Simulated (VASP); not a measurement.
# MgI2 in VASP: single point with r2SCAN

Aim: the single point of MgI2 with r2SCAN.

All numbers are computed with VASP 6.6.1; they aren't measurements. Logs are shortened: lines on timing, memory, paths and dates and some standing lists are left out, and cuts for length are marked.

## Step 1: The cell of the first run

The cell holds a sheet with vacuum, 3 atoms: a = 4.140 Å, b = 7.171 Å, c = 19.440 Å, α = 90.00°, β = 90.00°, γ = 30.00°.

## Step 2: Single point, r2SCAN

POSCAR

```
MgI2
1.0
    4.1400000000      0.0000000000      0.0000000000
    6.2100000000      3.5853451717      0.0000000000
    0.0000000000      0.0000000000     19.4400000000
I Mg
2 1
Direct
    0.0000000000      0.0000000000      0.4115226337
    0.0000000002      0.3333333332      0.5884773663
    0.0000000001      0.6666666666      0.5000000000
```

INCAR.step1

```
LDIPOL = True
IDIPOL = 3
DIPOL = 0.5 0.5 0.500
ISMEAR = 0
SIGMA = 0.03
LWAVE = True
LCHARG = True
ISIF = 0
NELM = 100
ALGO = Normal
PREC = Accurate
LASPH = True
LREAL = False
EDIFF = 1E-5
GGA_COMPAT = False
ENCUT = 500
EFERMI = MIDGAP
NELMDL = -8
GGA = PE
```

INCAR.step2

```
METAGGA = R2SCAN
LDIPOL = True
IDIPOL = 3
DIPOL = 0.5 0.5 0.500
ISMEAR = 0
SIGMA = 0.03
LWAVE = False
LCHARG = False
ISIF = 0
NELM = 100
ALGO = All
PREC = Accurate
LASPH = True
LREAL = False
EDIFF = 1E-6
GGA_COMPAT = False
ENCUT = 500
EFERMI = MIDGAP
NELMDL = -8
LMIXTAU = True
ISTART = 1
ISEARCH = 1
```

KPOINTS

```
k-points
0
Gamma
  8 8 1
```

Potentials or basis: VASP PAW PBE potentials, release 64 (I, Mg).

Launch:

```bash
cat potpaw_PBE.64/I/POTCAR potpaw_PBE.64/Mg/POTCAR > POTCAR
cp INCAR.step1 INCAR
mpirun -np 1 vasp_std > vasp.out
cp INCAR.step2 INCAR
mpirun -np 1 vasp_std > vasp.out
```

OUTCAR:

```text
METAGGA = R2SCAN
   ISMEAR = 0
   ISIF = 0
   NELM = 100
   PREC = Accurate
   LASPH = True
   LREAL = False
   EDIFF = 1E-6
   ENCUT = 500
   EFERMI = MIDGAP
   NELMDL = -8
   ISTART = 1

 Found     10 irreducible k-points:

 Following reciprocal coordinates:
            Coordinates               Weight
  0.000000  0.000000  0.000000      1.000000
  0.125000  0.000000  0.000000      6.000000
  0.250000  0.000000  0.000000      6.000000
  0.375000  0.000000  0.000000      6.000000
  0.500000  0.000000  0.000000      3.000000
  0.000000  0.125000  0.000000      6.000000
   k-points           NKPTS =     10   k-points in BZ     NKDIM =     10   number of bands    NBANDS=     12
   number of dos      NEDOS =    301   number of ions     NIONS =      3
   total plane-waves  NPLWV = 233280
   dimension x,y,z NGX =    30 NGY =   54 NGZ =  144
   dimension x,y,z NGXF=    60 NGYF=  108 NGZF=  288
   ions per type =               2   1
   NGX,Y,Z   is equivalent  to a cutoff of  12.05, 12.52, 12.31 a.u.
   NGXF,Y,Z  is equivalent  to a cutoff of  24.09, 25.04, 24.63 a.u.
 SYSTEM =  unknown system
   PREC   = accura    normal or accurate (medium, high low for compatibility)
   ISTART =      1    job   : 0-new  1-cont  2-samecut
   ICHARG =      0    charge: 1-file 2-atom 10-const
   ISPIN  =      1    spin polarized calculation?
   LNONCOLLINEAR =      F non collinear calculations
   LSORBIT =      F    spin-orbit coupling
   LASPH  =      T    aspherical Exc in radial PAW
   ENCUT  =  500.0 eV  36.75 Ry    6.06 a.u.   7.55 13.07 35.44*2*pi/ulx,y,z
   NELM   =    100;   NELMIN=  2; NELMDL= -8     # of ELM steps
   EDIFF  = 0.1E-05   stopping-criterion for ELM
   LREAL  =      F    real-space projection
   EDIFFG = 0.1E-04   stopping-criterion for IOM
   NSW    =      0    number of steps for IOM
   IBRION =     -1    ionic relax: 0-MD 1-quasi-New 2-CG
   NFREE  =      0    steps in history (QN), initial steepest desc. (CG)
   ISIF   =      0    stress and relaxation
   ISYM   =      2    0-nonsym 1-usesym 2-fastsym
   POTIM  = 0.5000    time-step for ionic-motion
   TEBEG  =    0.0;   TEEND  =   0.0 temperature during run

   SCALEE = 1.0000    scale energy and forces
   PSTRESS=    0.0 pullay stress
   NELECT =      16.0000    total number of electrons
   NUPDOWN=      -1.0000    fix difference up-down
   EMIN   =  10.00;   EMAX   =-10.00  energy-range for DOS
   EFERMI =   0.00;   METHOD = MIDGAP
   ISMEAR =     0;   SIGMA  =   0.03  broadening in eV -4-tet -1-fermi 0-gaus
   EFERMI_NEDOS =   21; number of points for ismear=-14 and -15
   IALGO  =     58    algorithm
   IMIX   =      4    mixing-type and parameters
     AMIX     =   0.40;   BMIX     =  1.00
     AMIX_MAG =   1.60;   BMIX_MAG =  1.00
  volume/ion in A,a.u.               =      96.18       649.09
  Fermi-wavevector in a.u.,A,eV,Ry     =   0.624270  1.179699  5.302364  0.389713
  Thomas-Fermi vector in A             =   1.684768
   LORBIT       =      0    0 simple, 1 ext, 2 COOP (PROOUT), +10 PAW based schemes
   METAGGA = R2SCAN    functional components
   LHFCALC =     F    Hartree Fock is set to
   AEXX    =    0.0000 exact exchange contribution
   IVDW    =     0    specifies the selected vdW correction
   LEPSILON=     F    determine dielectric tensor
   LRPA    =     F    only Hartree local field effects (RPA)

   CSHIFT  =0.1000    complex shift for real part using Kramers Kronig

   OMEGAMAX=  -1.0    maximum frequency
 non-spin polarized calculation
 Gauss-broadening in eV      SIGMA  =   0.03
  energy-cutoff  :      500.00
  volume of cell :      288.55
 maximum number of plane-waves:      7371
   NGX = 15   NGY = 25   NGZ = 71

 number of electron      15.9999998 magnetization

 DIPCOR: dipole corrections for dipol
 direction  3 min pos     1,
 dipolmoment           0.000000      0.000000     -0.000000 electrons x Angstroem
 Tr[quadrupol]       -42.973012

 energy correction for charged system         0.000000 eV

 dipol+quadrupol energy correction           -0.000000 eV

 added-field ion interaction          0.000000 eV  (added to PSCEN)

 Free energy of the ion-electron system (eV)
  ---------------------------------------------------
  ext. energy  EPLUGINS =         0.00000000
  ---------------------------------------------------
  free energy    TOTEN  =       -56.88539097 eV

  energy without entropy =      -56.88539097  energy(sigma->0) =      -56.88539097

 E-fermi :  -1.4985     XC(G=0):  -3.3311

 val. band max:       -3.5819768168   @ k =   0.0000   0.0000   0.0000
 cond. band min:       0.5849596927   @ k =   0.5000   0.0000   0.0000
 fundamental gap:      4.1669365095
 Fermi energy:        -1.4985398687

 k-point     1 :       0.0000    0.0000    0.0000
  band No.  band energies     occupation
      1     -15.8269      2.00000
      2     -15.3294      2.00000
      3      -6.6632      2.00000
      4      -4.4108      2.00000
      5      -3.8404      2.00000
      6      -3.8404      2.00000
      7      -3.5820      2.00000
      8      -3.5820      2.00000
      9       1.2137      0.00000
     10       2.0655      0.00000
     11       3.0397      0.00000
     12       3.2005      0.00000

 k-point     2 :       0.1250    0.0000    0.0000
  band No.  band energies     occupation
      1     -15.5958      2.00000
      2     -15.1824      2.00000
      3      -6.4772      2.00000
      4      -5.1802      2.00000
      5      -4.8944      2.00000
      6      -4.2741      2.00000
      7      -4.1494      2.00000
      8      -3.9144      2.00000
      9       1.9119      0.00000
     10       2.8874      0.00000
     11       3.1734      0.00000
     12       3.3770      0.00000

 k-point     3 :       0.2500    0.0000    0.0000
  band No.  band energies     occupation
      1     -15.1522      2.00000
      2     -14.9786      2.00000
      3      -6.7149      2.00000
      4      -6.1638      2.00000
      5      -5.6374      2.00000
      6      -5.0584      2.00000
      7      -4.7020      2.00000
      8      -4.2407      2.00000
      9       1.4093      0.00000
     10       2.9460      0.00000
     11       3.6598      0.00000
     12       4.4776      0.00000

 k-point     4 :       0.3750    0.0000    0.0000
  band No.  band energies     occupation
      1     -15.0369      2.00000
      2     -14.9729      2.00000
      3      -6.7738      2.00000
      4      -6.1801      2.00000
      5      -5.8445      2.00000
      6      -5.3996      2.00000
      7      -4.5534      2.00000
      8      -4.3820      2.00000
      9       1.2685      0.00000
     10       3.2565      0.00000
     11       3.3391      0.00000
     12       4.3736      0.00000

 k-point     5 :       0.5000    0.0000    0.0000
  band No.  band energies     occupation
      1     -15.1341      2.00000
      2     -14.9920      2.00000
      3      -7.0946      2.00000
      4      -6.5293      2.00000
      5      -5.0640      2.00000
      6      -4.7340      2.00000
      7      -4.4109      2.00000
      8      -4.0829      2.00000
      9       0.5850      0.00000
     10       2.4519      0.00000
     11       2.5351      0.00000
     12       3.4373      0.00000

 k-point     6 :       0.0000    0.1250    0.0000
  band No.  band energies     occupation
      1     -15.7451      2.00000
      2     -15.2754      2.00000
      3      -6.5835      2.00000
      4      -4.5873      2.00000
      5      -4.2430      2.00000
      6      -4.0730      2.00000
      7      -4.0192      2.00000
      8      -3.6365      2.00000
      9       1.6509      0.00000
     10       2.5831      0.00000
     11       3.0466      0.00000
     12       3.2602      0.00000

 [... further k-points ...]

------------------------ aborting loop because EDIFF is reached ----------------------------------------

 vacuum level on the upper side and lower side of the slab       (xc-potential included)        -0.005        -0.005

 VOLUME and BASIS-vectors are now :
 -----------------------------------------------------------------------------
  energy-cutoff  :      500.00
  volume of cell :      288.55
      direct lattice vectors                 reciprocal lattice vectors
     4.140000000  0.000000000  0.000000000     0.241545894 -0.418369760  0.000000000
     6.210000000  3.585345172  0.000000000     0.000000000  0.278913174  0.000000000
     0.000000000  0.000000000 19.440000000     0.000000000  0.000000000  0.051440329

 POSITION                                       TOTAL-FORCE (eV/Angst)
 -----------------------------------------------------------------------------------
      0.00000      0.00000      8.00000        -0.000000     -0.000000      0.218488
      2.07000      1.19512     11.44000         0.000000      0.000000     -0.218488
      4.14000      2.39023      9.72000         0.000000      0.000000     -0.000000
 -----------------------------------------------------------------------------------
    total drift:                               -0.000000      0.000000     -0.000000

  FREE ENERGIE OF THE ION-ELECTRON SYSTEM (eV)
  ---------------------------------------------------
  free  energy   TOTEN  =       -56.8853909725 eV

  energy  without entropy=      -56.8853909725  energy(sigma->0) =      -56.88539097

 vacuum level on the upper side and lower side of the slab         3.063         3.063
```

Run time: 4.8 min. Hardware: 1 thread of Intel Xeon Platinum 8559C (Emerald Rapids), shared host; peak memory 0.57 GiB.

Results:

- Free energy: -56.8854 eV
- Largest force: 0.218 eV/Å
- Band gap on the k mesh: 4.17 eV (least direct gap 4.67 eV)

Forces in eV/Å, atoms in the order of the input:
```
I    0.000  0.000  0.218
I    0.000  0.000 -0.218
Mg   0.000  0.000  0.000
```

Caveat: the PAW data sets were made with another functional, which shifts forces and pressure a little; spin-orbit coupling is left out, which moves the levels of the heavy elements.
